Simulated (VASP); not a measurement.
Ga3As3N2: single point with PBE+D3(BJ)

The system is Ga3As3N2, a slab with vacuum.

```xyz
8
Lattice="4.0137 0.0000 0.0000 0.0000 5.6762 0.0000 0.0000 0.0000 22.8853" Properties=species:S:1:pos:R:3 pbc="T T T"
Ga    2.0069    2.8381    4.0000
Ga    0.0000    0.3711    6.2539
Ga    2.0069    2.7783    7.5339
As    0.0000    1.4191    4.0000
As    2.0069    4.5990    5.8454
As    0.0000    1.6391    8.3853
N     1.0034    5.8962   11.2853
N     1.0034    5.8962   12.3853
```

```json
{
  "Program": "VASP 6.6.1",
  "Task": "single point",
  "Functional": "PBE",
  "Dispersion": "D3(BJ)",
  "Potentials or basis": "VASP PAW PBE potentials, release 64 (Ga_d, As, N)",
  "Cutoff": "520 eV",
  "k mesh": "7 × 5 × 1",
  "Occupations": "gaussian, width 0.05 eV",
  "Spin": "no spin polarisation"
}
```

* Largest force: 2.183 eV/Å
* Band gap on the k mesh: 0.40 eV (least direct gap 0.77 eV)
* Dispersion energy per atom: -0.160 eV

Forces in eV/Å, atoms in the order of the input:
```
Ga   0.000 -0.311  1.027
Ga  -0.003 -0.008  0.009
Ga   0.015  0.002 -0.011
As   0.001  0.321 -1.060
As  -0.007  0.019 -0.010
As  -0.071  0.049 -0.030
N    0.096 -0.112 -2.108
N   -0.031  0.039  2.182
```

Levels at points of the mesh, in eV from the valence-band top:
| k point | band 28 | band 29 | band 30 | band 31 | band 32 | band 33 | band 34 | band 35 | band 36 | band 37 |
| --- | --- | --- | --- | --- | --- | --- | --- | --- | --- | --- |
| (0.00, 0.00, 0.00) | -1.98 | -1.31 | -0.89 | -0.84 | 0.00 | 0.77 | 1.64 | 2.26 | 2.69 | 2.99 |

It took 15 min on 1 thread of Intel(R) Xeon(R) Platinum 8259CL CPU @ 2.50GHz (Skylake/Cascade Lake), with other jobs on the host, peak memory 0.7 GiB.

Caveat: the standard files for N, O and F lose accuracy on very short bonds.
